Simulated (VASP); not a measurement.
# CaAl2Cu2 (I4/mmm) in VASP: notebook

Runs on CaAl2Cu2. Level: r2SCAN. Tasks: single point, relaxation of cell and atoms.

Everything below comes from runs of VASP 6.6.1. Logs are shortened: lines on timing, memory, paths and dates and some standing lists are left out, and cuts for length are marked.

**1. The cell of the first run**

The structure is tetragonal, space group I4/mmm (No. 139). The conventional cell has a = 4.273 Å, b = 4.273 Å, c = 9.983 Å, α = 90.00°, β = 90.00°, γ = 90.00°. Within 3.3 Å of Cu (site symmetry -4m2) lie 4 Al at 2.43 Å and 4 Cu at 3.02 Å and 4 Ca at 3.29 Å. Within 3.4 Å of Al (site symmetry 4mm) lie 4 Cu at 2.43 Å and 1 Al at 2.67 Å and 4 Ca at 3.30 Å. Ca (site symmetry 4/mmm) has 8 Cu at 3.29 Å and 10 Al at 3.30 to 3.65 Å and 4 Ca at 4.27 Å within 4.3 Å.

**2. Single point, r2SCAN**

The input, POSCAR:

```
CaAl2Cu2
1.0
    0.0000000000      4.2730148611      0.0000000000
    4.2730148611      0.0000000000      0.0000000000
    2.1365074306      2.1365074306     -4.9914553669
Cu Al Ca
2 2 1
Direct
    0.2500000000      0.7500000000      0.5000000000
    0.7500000000      0.2500000000      0.5000000000
    0.3660439324      0.3660439324      0.2679121352
    0.6339560676      0.6339560676      0.7320878648
    0.0000000000      0.0000000000      0.0000000000
```

The input, INCAR.step1:

```
ALGO = Normal
EDIFF = 1E-4
ENCUT = 520
GGA = PE
ISMEAR = -1
LASPH = True
LCHARG = False
LREAL = False
LWAVE = True
NBANDS = 27
NELM = 100
PREC = Accurate
SIGMA = 0.0226
```

The input, INCAR.step2:

```
ALGO = Normal
EDIFF = 1E-7
ENCUT = 520
ISIF = 2
ISMEAR = -1
ISTART = 1
LASPH = True
LCHARG = False
LMIXTAU = True
LREAL = False
LWAVE = False
METAGGA = R2SCAN
NBANDS = 27
NELM = 100
PREC = Accurate
SIGMA = 0.0226
```

The input, KPOINTS:

```
k-points
0
Gamma
  6 6 6
```

Potentials or basis: VASP PAW PBE potentials, release 64 (Cu, Al, Ca_sv).

The run is started by

```
cat potpaw_PBE.64/Cu/POTCAR potpaw_PBE.64/Al/POTCAR potpaw_PBE.64/Ca_sv/POTCAR > POTCAR
cp INCAR.step1 INCAR
mpirun -np 1 vasp_std > vasp.out
cp INCAR.step2 INCAR
mpirun -np 1 vasp_std > vasp.out
```

OUTCAR:

```text
EDIFF = 1E-7
   ENCUT = 520
   ISIF = 2
   ISMEAR = -1
   ISTART = 1
   LASPH = True
   LREAL = False
   METAGGA = R2SCAN
   NELM = 100
   PREC = Accurate

 ion  position               nearest neighbor table
   1  0.250  0.750  0.500-   3 2.43   4 2.43   4 2.43   3 2.43
   2  0.750  0.250  0.500-   3 2.43   4 2.43   4 2.43   3 2.43
   3  0.366  0.366  0.268-   1 2.43   2 2.43   1 2.43   2 2.43   4 2.67
   4  0.634  0.634  0.732-   1 2.43   2 2.43   1 2.43   2 2.43   3 2.67
   5  0.000  0.000  0.000-

  LATTYP: Found a body centered tetragonal cell.
 ALAT       =     4.2730148611
 C/A-ratio  =     2.3362686670

  Lattice vectors:

 A1 = (  -2.1365074306,   2.1365074305,   4.9914553669)
 A2 = (   2.1365074305,  -2.1365074306,   4.9914553669)
 A3 = (   2.1365074306,   2.1365074306,  -4.9914553669)

Analysis of symmetry for initial positions (statically):
=====================================================================
 Subroutine PRICEL returns:
 Original cell was already a primitive cell.

 Routine SETGRP: Setting up the symmetry group for a
 body centered tetragonal supercell.

 Subroutine GETGRP returns: Found 16 space group operations
 (whereof 16 operations were pure point group operations)
 out of a pool of 16 trial point group operations.

The static configuration has the point symmetry D_4h.

Analysis of symmetry for dynamics (positions and initial velocities):
=====================================================================
 Subroutine PRICEL returns:
 Original cell was already a primitive cell.

 Routine SETGRP: Setting up the symmetry group for a
 body centered tetragonal supercell.

 Subroutine GETGRP returns: Found 16 space group operations
 (whereof 16 operations were pure point group operations)
 out of a pool of 16 trial point group operations.

The dynamic configuration has the point symmetry D_4h.

 Subroutine INISYM returns: Found 16 space group operations
 (whereof 16 operations are pure point group operations),
 and found     1 'primitive' translations

----------------------------------------------------------------------------------------

                                     Primitive cell

  volume of cell :      91.1373

  direct lattice vectors                    reciprocal lattice vectors
     0.000000000  4.273014861  0.000000000     0.000000000  0.234026801  0.100171185
     4.273014861  0.000000000  0.000000000     0.234026801  0.000000000  0.100171185
     2.136507431  2.136507431 -4.991455367     0.000000000  0.000000000 -0.200342370

  length of vectors
     4.273014861  4.273014861  5.834719760     0.254563961  0.254563961  0.200342370

  position of ions in fractional coordinates (direct lattice)
     0.250000000  0.750000000  0.500000000
     0.750000000  0.250000000  0.500000000
     0.366043932  0.366043932  0.267912135
     0.633956068  0.633956068  0.732087865
     0.000000000  0.000000000  0.000000000

  ion indices of the primitive-cell ions
   primitive index   ion index
                 1           1
                 2           2
                 3           3
                 4           4
                 5           5

----------------------------------------------------------------------------------------

 KPOINTS: k-points

Automatic generation of k-mesh.
 Grid dimensions read from file:
 generate k-points for:    6    6    6

 Generating k-lattice:

  Cartesian coordinates                     Fractional coordinates (reciprocal lattice)
     0.000000000  0.039004467  0.016695198     0.166666667  0.000000000  0.000000000
     0.039004467  0.000000000  0.016695198     0.000000000  0.166666667  0.000000000
     0.000000000  0.000000000 -0.033390395     0.000000000  0.000000000  0.166666667

  Length of vectors
     0.042427327  0.042427327  0.033390395

  Shift w.r.t. Gamma in fractional coordinates (k-lattice)
     0.000000000  0.000000000  0.000000000

 Subroutine IBZKPT returns following result:
 ===========================================

 Found     30 irreducible k-points:

 Following reciprocal coordinates:
            Coordinates               Weight
  0.000000  0.000000  0.000000      1.000000
  0.166667  0.000000 -0.000000      8.000000
  0.333333  0.000000 -0.000000      8.000000
  0.500000  0.000000  0.000000      4.000000
  0.166667  0.166667 -0.000000      8.000000
  0.333333  0.166667 -0.000000     16.000000
[... 16 lines left out ...]
 -0.333333 -0.333333  0.166667      4.000000
 -0.166667 -0.333333  0.166667     16.000000
 [... further k-points ...]
   k-points           NKPTS =     30   k-points in BZ     NKDIM =     30   number of bands    NBANDS=     27
   number of dos      NEDOS =    301   number of ions     NIONS =      5
   total plane-waves  NPLWV =  49152
   dimension x,y,z NGX =    32 NGY =   32 NGZ =   48
   dimension x,y,z NGXF=    64 NGYF=   64 NGZF=   96
   ions per type =               2   2   1
   NGX,Y,Z   is equivalent  to a cutoff of  12.45, 12.45, 13.68 a.u.
   NGXF,Y,Z  is equivalent  to a cutoff of  24.90, 24.90, 27.35 a.u.
 SYSTEM =  unknown system
   PREC   = accura    normal or accurate (medium, high low for compatibility)
   ISTART =      1    job   : 0-new  1-cont  2-samecut
   ICHARG =      0    charge: 1-file 2-atom 10-const
   ISPIN  =      1    spin polarized calculation?
   LNONCOLLINEAR =      F non collinear calculations
   LSORBIT =      F    spin-orbit coupling
   LASPH  =      T    aspherical Exc in radial PAW
   ENCUT  =  520.0 eV  38.22 Ry    6.18 a.u.   7.94  7.94 10.85*2*pi/ulx,y,z
   NELM   =    100;   NELMIN=  2; NELMDL=  0     # of ELM steps
   EDIFF  = 0.1E-06   stopping-criterion for ELM
   LREAL  =      F    real-space projection
   EDIFFG = 0.1E-05   stopping-criterion for IOM
   NSW    =      0    number of steps for IOM
   IBRION =     -1    ionic relax: 0-MD 1-quasi-New 2-CG
   NFREE  =      0    steps in history (QN), initial steepest desc. (CG)
   ISIF   =      2    stress and relaxation
   ISYM   =      2    0-nonsym 1-usesym 2-fastsym
   POTIM  = 0.5000    time-step for ionic-motion
   TEBEG  =    0.0;   TEEND  =   0.0 temperature during run
   PSTRESS=    0.0 pullay stress
   NELECT =      38.0000    total number of electrons
   NUPDOWN=      -1.0000    fix difference up-down
   EMIN   =  10.00;   EMAX   =-10.00  energy-range for DOS
   EFERMI =   0.00;   METHOD = LEGACY
   ISMEAR =    -1;   SIGMA  =   0.02  broadening in eV -4-tet -1-fermi 0-gaus
   EFERMI_NEDOS =   21; number of points for ismear=-14 and -15
   IALGO  =     38    algorithm
   IMIX   =      4    mixing-type and parameters
     AMIX     =   0.40;   BMIX     =  1.00
     AMIX_MAG =   1.60;   BMIX_MAG =  1.00
  volume/ion in A,a.u.               =      18.23       123.00
  Fermi-wavevector in a.u.,A,eV,Ry     =   1.223031  2.311193 20.351651  1.495804
  Thomas-Fermi vector in A             =   2.358156
   LORBIT       =      0    0 simple, 1 ext, 2 COOP (PROOUT), +10 PAW based schemes
   METAGGA = R2SCAN    functional components
   LHFCALC =     F    Hartree Fock is set to
   AEXX    =    0.0000 exact exchange contribution
   IVDW    =     0    specifies the selected vdW correction
   LEPSILON=     F    determine dielectric tensor
   LRPA    =     F    only Hartree local field effects (RPA)
 non-spin polarized calculation
  energy-cutoff  :      520.00
  volume of cell :       91.14
 maximum number of plane-waves:      2468
   NGX = 15   NGY = 15   NGZ = 21

 number of electron      38.0000019 magnetization

 Free energy of the ion-electron system (eV)
  ---------------------------------------------------
  ext. energy  EPLUGINS =         0.00000000
  ---------------------------------------------------
  free energy    TOTEN  =       -43.27309713 eV

  energy without entropy =      -43.26697146  energy(sigma->0) =      -43.27003430

 E-fermi :   5.4443     XC(G=0): -10.8688

 val. band max:        5.4431394118   @ k =  -0.1667   0.5000   0.1667
 cond. band min:       5.4570139488   @ k =  -0.1667   0.1667   0.0000
 fundamental gap:      0.0138745370
 Fermi energy:         5.4443326581

 k-point     1 :       0.0000    0.0000    0.0000
  band No.  band energies     occupation
      1     -37.1354      2.00000
      2     -17.2757      2.00000
      3     -17.2757      2.00000
      4     -17.2716      2.00000
      5      -3.6712      2.00000
      6       0.4372      2.00000
[... 19 lines left out ...]
     26      10.7797      0.00000
     27      11.1001      0.00000

 k-point     2 :       0.1667    0.0000   -0.0000
  band No.  band energies     occupation
      1     -37.1350      2.00000
      2     -17.2856      2.00000
      3     -17.2747      2.00000
      4     -17.2710      2.00000
      5      -3.3919      2.00000
      6       0.3327      2.00000
[... 19 lines left out ...]
     26      10.8968      0.00000
     27      10.9406      0.00000

 k-point     3 :       0.3333    0.0000   -0.0000
  band No.  band energies     occupation
      1     -37.1342      2.00000
      2     -17.3054      2.00000
      3     -17.2728      2.00000
      4     -17.2698      2.00000
      5      -2.5979      2.00000
      6      -0.1502      2.00000
[... 19 lines left out ...]
     26      10.7809      0.00000
     27      11.2099      0.00000

 k-point     4 :       0.5000    0.0000    0.0000
  band No.  band energies     occupation
      1     -37.1337      2.00000
      2     -17.3152      2.00000
      3     -17.2718      2.00000
      4     -17.2692      2.00000
      5      -1.6693      2.00000
      6      -1.0461      2.00000
[... 19 lines left out ...]
     26      10.3466      0.00000
     27      11.1086      0.00000
[... 516 lines left out ...]
      4     -17.2681      2.00000
      5      -1.5757      2.00000
      6      -0.6626      2.00000
[... 19 lines left out ...]
     26      10.5925      0.00000
     27      10.9944      0.00000

 k-point    23 :      -0.3333   -0.3333    0.1667
  band No.  band energies     occupation
      1     -37.1330      2.00000
      2     -17.3010      2.00000
      3     -17.3010      2.00000
      4     -17.2677      2.00000
      5      -1.0313      2.00000
      6      -0.7864      2.00000
[... 19 lines left out ...]
     26      10.7158      0.00000
     27      11.7086      0.00000

 k-point    24 :      -0.1667   -0.3333    0.1667
  band No.  band energies     occupation
      1     -37.1337      2.00000
      2     -17.3039      2.00000
      3     -17.2823      2.00000
      4     -17.2703      2.00000
      5      -1.7765      2.00000
      6      -0.8409      2.00000
[... 19 lines left out ...]
     26      10.9513      0.00000
     27      11.3043      0.00000

 [... further k-points ...]

------------------------ aborting loop because EDIFF is reached ----------------------------------------

  FORCE on cell =-STRESS in cart. coord.  units (eV):
  Direction    XX          YY          ZZ          XY          YZ          ZX
  --------------------------------------------------------------------------------------
  -------------------------------------------------------------------------------------
  Total        0.1167887      0.1167887     -0.0217466      0.0000000      0.0000000      0.0000000
  in kB        2.0531244      2.0531244     -0.3823018      0.0000000      0.0000000      0.0000000
  external PRESSURE =       1.2413157 kB  Pullay stress =       0.0000000 kB

 VOLUME and BASIS-vectors are now :
 -----------------------------------------------------------------------------
  energy-cutoff  :      520.00
  volume of cell :       91.14
      direct lattice vectors                 reciprocal lattice vectors
     0.000000000  4.273014861  0.000000000     0.000000000  0.234026801  0.100171185
     4.273014861  0.000000000  0.000000000     0.234026801  0.000000000  0.100171185
     2.136507431  2.136507431 -4.991455367     0.000000000  0.000000000 -0.200342370

 POSITION                                       TOTAL-FORCE (eV/Angst)
 -----------------------------------------------------------------------------------
      4.27301      2.13651     -2.49573         0.000000     -0.000000      0.000000
      2.13651      4.27301     -2.49573        -0.000000      0.000000      0.000000
      2.13651      2.13651     -1.33727        -0.000000     -0.000000      0.025586
      4.27301      4.27301     -3.65418         0.000000      0.000000     -0.025586
      0.00000      0.00000      0.00000         0.000000      0.000000      0.000000
 -----------------------------------------------------------------------------------
    total drift:                               -0.000000     -0.000000      0.000000

  FREE ENERGIE OF THE ION-ELECTRON SYSTEM (eV)
  ---------------------------------------------------
  free  energy   TOTEN  =       -43.2730971306 eV

  energy  without entropy=      -43.2669714636  energy(sigma->0) =      -43.27003430
```

Run time: 4.6 min. Hardware: 1 thread of Intel Xeon 6975P-C (Granite Rapids), shared host; peak memory 0.26 GiB.

What came out:

```yaml
Free_energy: -43.2731 eV
Pressure: 0.1 GPa
Largest_force: 0.026 eV/Å
Band_gap_on_the_k_mesh: zero (bands 19 and 20 overlap by 3.45 eV)
```

Forces in eV/Å, atoms in the order of the input:
```
Cu   0.000  0.000  0.000
Cu   0.000  0.000  0.000
Al   0.000  0.000  0.026
Al   0.000  0.000 -0.026
Ca   0.000  0.000  0.000
```

Levels at points of the mesh, in eV from the Fermi level:
```tsv
k point	band 17	band 18	band 19	band 20	band 21	band 22
(0.00, 0.00, 0.00)	-1.86	-0.77	-0.77	1.01	1.97	2.53
(0.50, 0.00, 0.00)	-2.45	-1.62	0.60	2.14	2.26	2.34
(0.50, 0.50, 0.00)	-2.25	-2.09	-1.69	-1.45	0.07	3.90
(0.00, 0.00, 0.50)	-0.92	-0.92	0.30	1.95	3.57	3.66
```

Caveat: the PAW data sets were made with another functional, which shifts forces and pressure a little.

**3. Relaxation of cell and atoms, r2SCAN**

This run uses another cell than the first one, of 16.47 Å³/atom.

The input, POSCAR:

```
CaAl2Cu2
1.0
    0.0000000000      4.0793640000      0.0000000000
    4.0793640000      0.0000000000      0.0000000000
    2.0396820000      2.0396820000     -4.9480320000
Cu Al Ca
2 2 1
Direct
    0.2500000000      0.7500000000      0.5000000000
    0.7500000000      0.2500000000      0.5000000000
    0.3711000000      0.3711000000      0.2578000000
    0.6289000000      0.6289000000      0.7422000000
    0.0000000000      0.0000000000      0.0000000000
```

The input, INCAR.step1:

```
SYSTEM = CaAl2Cu2
PREC = Accurate
ENCUT = 600
ISMEAR = -1
SIGMA = 0.0226
LREAL = .False.
LASPH = .True.
NELM = 60
GGA = PE
ALGO = Normal
EDIFF = 1E-4
LWAVE = .True.
LCHARG = .False.
```

The input, INCAR.step2:

```
SYSTEM = CaAl2Cu2
PREC = Accurate
ENCUT = 600
EDIFF = 1E-7
ISMEAR = -1
SIGMA = 0.0226
LREAL = .False.
LASPH = .True.
NELM = 60
ALGO = Normal
ISIF = 3
LWAVE = .False.
LCHARG = .False.
METAGGA = R2SCAN
LMIXTAU = .True.
IBRION = 2
NSW = 80
EDIFFG = -0.03
ISTART = 1
```

The input, KPOINTS:

```
regular mesh
0
Gamma
  6 6 6
  0 0 0
```

Potentials or basis: VASP PAW PBE potentials, release 64 (Cu, Al, Ca_sv).

The run is started by

```
cat potpaw_PBE.64/Cu/POTCAR potpaw_PBE.64/Al/POTCAR potpaw_PBE.64/Ca_sv/POTCAR > POTCAR
cp INCAR.step1 INCAR
mpirun -np 1 vasp_std > vasp.out
cp INCAR.step2 INCAR
mpirun -np 1 vasp_std > vasp.out
```

Wall time 45 min (1 thread of Intel Xeon 6975P-C (Granite Rapids), shared host); peak memory 0.32 GiB.

The run converged. Its results:

```yaml
Free_energy: -43.2734 eV
Relaxed_volume: 18.25 Å³/atom
Relaxed_cell: a = 4.282 Å, b = 4.282 Å, c = 5.824 Å, α = 68.43°, β = 68.43°, γ = 90.00°
Space_group_after_relaxing_to_0.1_Å: I4/mmm (No. 139)
Energy_gained_by_relaxing: 48.2 meV/atom
Ionic_steps: 11
Pressure_after_relaxing: 0.0 GPa
Largest_force_after_relaxing: 0.028 eV/Å
Band_gap_on_the_k_mesh: zero (bands 19 and 20 overlap by 3.45 eV)
```

Forces on the atoms (eV/Å):
```
Cu   0.000  0.000  0.000
Cu   0.000  0.000  0.000
Al   0.000  0.000 -0.028
Al   0.000  0.000  0.028
Ca   0.000  0.000  0.000
```

Step by step:
| step | energy change (eV) | largest force (eV/Å) | pressure (GPa) | volume (Å³) |
| --- | --- | --- | --- | --- |
| 1 | 0.0000 | 0.1358 | 8.99 | 82.34 |
| 2 | -0.2006 | 0.3672 | -2.36 | 93.85 |
| 3 | -0.2224 | 0.3203 | -0.07 | 90.84 |
| 4 | -0.2318 | 0.1820 | -0.06 | 90.94 |
| 5 | -0.2379 | 0.0200 | 0.06 | 91.09 |
| 6 | -0.2380 | 0.0425 | 0.09 | 91.12 |
| 7 | -0.2380 | 0.0534 | 0.09 | 91.13 |
| 8 | -0.2395 | 0.0129 | -0.07 | 91.33 |
| 9 | -0.2404 | 0.0220 | -0.24 | 91.55 |
| 10 | -0.2405 | 0.0340 | -0.31 | 91.63 |
| 11 | -0.2411 | 0.0280 | 0.03 | 91.24 |

Final structure:
```
CELL_PARAMETERS angstrom
0.00000 4.28236 0.00000
4.28236 0.00000 0.00000
2.14118 2.14118 -4.97519
ATOMIC_POSITIONS crystal
Cu 0.25000 0.75000 0.50000
Cu 0.75000 0.25000 0.50000
Al 0.36641 0.36641 0.26719
Al 0.63359 0.63359 0.73281
Ca 0.00000 0.00000 0.00000
```

Levels at points of the mesh, in eV from the Fermi level:
```
           k point  band 15  band 16  band 17  band 18  band 19  band 20  band 21  band 22  band 23
(0.00, 0.00, 0.00)    -2.77    -2.20    -1.86    -0.78    -0.78     1.00     1.94     2.50     2.50
(0.50, 0.00, 0.00)    -3.44    -3.44    -2.45    -1.62     0.57     2.14     2.24     2.35     3.17
(0.50, 0.50, 0.00)    -3.21    -3.20    -2.26    -2.09    -1.69    -1.47     0.09     3.91     4.11
(0.00, 0.00, 0.50)    -3.14    -2.77    -0.94    -0.94     0.27     1.95     3.55     3.67     3.67
```

Caveat: the PAW data sets were made with another functional, which shifts forces and pressure a little.
